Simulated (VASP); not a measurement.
# ZnSe: elastic constants with LDA

The system is ZnSe.

```
CELL_PARAMETERS angstrom
0.00000 2.70942 2.70942
2.70942 0.00000 2.70942
2.70942 2.70942 0.00000
ATOMIC_POSITIONS crystal
Zn 0.00000 0.00000 0.00000
Se 0.75000 0.75000 0.75000
```

* Program: VASP 6.6.1
* Task: elastic constants
* Functional: LDA
* Potentials or basis: VASP PAW LDA potentials, release 64 (Zn, Se)
* Cutoff: 600 eV
* k mesh: 8 × 8 × 8
* Occupations: gaussian, width 0.01 eV
* Spin: no spin polarisation
* Dipole correction: no
* Ions in elastic constants: relaxed
* Further INCAR settings: ALGO = Normal; EDIFF = 1e-08; NBANDS = 16; IBRION = 6; POTIM = 0.015; NSW = 1; ISIF = 3

| Property | Result |
| --- | --- |
| Elastic constants C11, C12, C44 | 127, 93, 43 GPa |
| Voigt bulk modulus | 104 GPa |
| Highest phonon frequency at Γ, LO-TO splitting left out | 252 cm⁻¹ |

Phonon frequencies in cm⁻¹ (negative: imaginary):
```
              q point        frequencies
(0.000, 0.000, 0.000)  0 0 0 252 252 252
```

Elastic tensor in Voigt notation (GPa, in the Cartesian axes of the cell as first typed):
```
127  93  93   0   0   0
 93 127  93   0   0   0
 93  93 127   0   0   0
  0   0   0  43   0   0
  0   0   0   0  43   0
  0   0   0   0   0  43
```

Clamped-ion elastic tensor (GPa):
```
127  93  93   0   0   0
 93 127  93   0   0   0
 93  93 127   0   0   0
  0   0   0  91   0   0
  0   0   0   0  91   0
  0   0   0   0   0  91
```

Run time: 5 min on 1 thread of Intel(R) Xeon(R) 6975P-C (Granite Rapids), on a shared host, peak memory 0.3 GiB.

Pressure term: the cell is under a pressure of 7.5 GPa, the mean of the first three numbers on OUTCAR's first "in kB" line. By convention, VASP's IBRION = 6 tables give the curvature of the energy in logarithmic strain, while the moduli and stability follow from the slopes of stress against strain. In a stressed cell the two differ by the pressure in the nine constants of the upper-left block (C11, C12, …, C33). So 7.5 GPa was added to those nine, and the others, such as C44, are unchanged. That makes C11 127 GPa in place of 120, and the Voigt bulk modulus 104 GPa in place of 97.

Caveat: the cell is under stress, which shifts elastic constants.
